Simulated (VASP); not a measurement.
A run of VASP 6.6.1 is set up as follows.

The input INCAR:

```
PREC = Accurate
ENCUT = 600
EDIFF = 1E-8
ISMEAR = -1
SIGMA = 0.05
LREAL = False
LASPH = True
NELM = 80
ALGO = Normal
ISIF = 3
LWAVE = False
LCHARG = True
GGA = PS
IBRION = 6
NFREE = 2
POTIM = 0.015
NSW = 1
```

The input KPOINTS:

```
regular mesh
0
Gamma
  16 16 16
```

The input POSCAR:

```
AlNi
1.0
    2.8133665358      0.0000000000      0.0000000000
    0.0000000000      2.8133665358      0.0000000000
    0.0000000000      0.0000000000      2.8133665358
Al Ni
1 1
Direct
    0.0000000000      0.0000000000      0.0000000000
    0.5000000000      0.5000000000      0.5000000000
```

Potentials or basis: VASP PAW PBE potentials, release 64 (Al, Ni).

The run is started by

```console
$ cat potpaw_PBE.64/Al/POTCAR potpaw_PBE.64/Ni/POTCAR > POTCAR
$ mpirun -np 1 vasp_std > vasp.out
```

Q: What does it give for the elastic constants C11, C12, C44?

A: 289, 178, 148 GPa.

Q: What does it give for the Voigt bulk modulus?

A: 215 GPa.

Q: Predict the highest phonon frequency at Γ.

A: 334 cm⁻¹.

Elastic tensor in Voigt notation (GPa, in the Cartesian axes of the cell as first typed):
```
289 178 178   0   0   0
178 289 178   0   0   0
178 178 289   0   0   0
  0   0   0 148   0   0
  0   0   0   0 148   0
  0   0   0   0   0 148
```

Note on the elastic constants: the cell is under a pressure of 10.1 GPa, the mean of the first three numbers on the first "in kB" line of OUTCAR. VASP's IBRION = 6 tables leave the pressure out of the nine constants of the upper-left block (C11, C12, …, C33). This is a convention, and it matters only for a stressed cell: the moduli and the test of stability need the slopes of stress against strain, which include it. So 10.1 GPa was added to those nine, and the others, such as C44, are unchanged. That makes C11 289 GPa in place of 279, and the Voigt bulk modulus 215 GPa in place of 205.

Caveat: the cell is under stress, which shifts elastic constants; the PAW data sets were made with another functional, which shifts forces and pressure a little. Spin polarisation is off, so any magnetic state and its effect on volume and gap are missing.

Time and hardware: the PBEsol elastic-constant run behind this (2 atoms in its input) took 17 min of wall time on one MPI rank of Intel Xeon Platinum 8559C (Emerald Rapids). The host was shared with other jobs.
